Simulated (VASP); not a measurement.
A run of VASP 6.6.1 is set up as follows.

The input INCAR:

```
PREC = Accurate ; ENCUT = 600
EDIFF = 1E-8 ; ISMEAR = -1
SIGMA = 0.05 ; LREAL = False
LASPH = True ; NELM = 200
ALGO = Normal ; ISIF = 3
LWAVE = False ; LCHARG = False
ISPIN = 2 ; MAGMOM = 2 2 2 2
LORBIT = 11 ; LMAXMIX = 4
GGA = PE ; IBRION = 6
NFREE = 2 ; POTIM = 0.015
NSW = 1 ; GGA_COMPAT = False
KPAR = 4
```

The input KPOINTS:

```
regular mesh
0
Gamma
  10 10 3
```

POSCAR

```
Co
1.0
    2.4705617809      0.0000000000      0.0000000000
   -1.2352808905      2.1395692639      0.0000000000
    0.0000000000      0.0000000000      8.0882338000
Co
4
Direct
    0.6666666667      0.3333333333      0.7500000000
    0.0000000000      0.0000000000      0.5000000000
    0.3333333333      0.6666666667      0.2500000000
    0.0000000000      0.0000000000      0.0000000000
```

Potentials or basis: VASP PAW PBE potentials, release 64 (Co).

Run with:

```console
$ cat potpaw_PBE.64/Co/POTCAR > POTCAR
$ mpirun -np 4 vasp_std > vasp.out
```

(1) What does it give for the Voigt bulk modulus?

(2) Estimate the highest phonon frequency at Γ.

(3) Predict the net moment.

(4) What does it give for the site moments?

Results:

(1) 234 GPa.

(2) 238 cm⁻¹.

(3) 6.66 μB per cell.

(4) Co +1.68, +1.67 (each value once) μB.

Note on the elastic constants: the pressures along x, y and z are 5.1, 5.1 and 1.8 GPa, from OUTCAR's first "in kB" line. VASP's IBRION = 6 tables leave the pressure out of the nine constants of the upper-left block (C11, C12, …, C33). This is a convention, and it matters only for a stressed cell: the moduli and the test of stability need the slopes of stress against strain, which include it. So each of those nine had the mean of the pressures along its two axes added, and the others, such as C44, are unchanged. For a stress that isn't hydrostatic this is approximate, and the constants may still be off by about 3.3 GPa. That makes C11 396 GPa in place of 391, and the Voigt bulk modulus 234 GPa in place of 230.

Caveat: the cell is under stress, which shifts elastic constants.

Time and hardware: the PBE elastic-constant run behind this (4 atoms in its input) needed 29 min on 4 MPI ranks of virtual AMD Turin. The host was shared, so the time is rough.
